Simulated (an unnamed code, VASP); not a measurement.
## Bi: VASP beside the unnamed code

```xyz
1
Lattice="0.0000 2.4534 2.4534 2.4534 0.0000 2.4534 2.4534 2.4534 0.0000" Properties=species:S:1:pos:R:3 pbc="T T T"
Bi    0.0000    0.0000    0.0000
```

Alike in both runs: functional LDA; k mesh 11 × 11 × 11; occupations fermi-dirac, width 0.1 eV; no spin polarisation.

The unnamed code relaxed the structure, and its values are those at the end. VASP's run is a single point on that final structure, the one shown.

|  | VASP | unnamed code |
| --- | --- | --- |
| version | VASP 6.6.1 | unnamed code |
| potentials or method | VASP PAW LDA potentials, release 64 (Bi_d), cutoff 520 eV | plane waves (420 eV) with PAW, scalar-relativistic |
| valence electrons in the cell | 15 | 15 |

```csv
,VASP,unnamed code,unnamed code less VASP
pressure (GPa),0.1,0.0,-0.13
```

LDA's correlation is that of Perdew and Zunger in VASP and of Perdew and Wang (1992) in the unnamed code.

Neither program's run includes spin-orbit coupling.

How long it took:

- unnamed code: 1.5 s of wall time on 2 threads of an AMD EPYC 9R45 (Zen 5).

Each time is that of a single run on a host shared with other jobs, which can slow it. The unnamed code's time covers its whole relaxation, of 5 steps. The unnamed code was a development build.
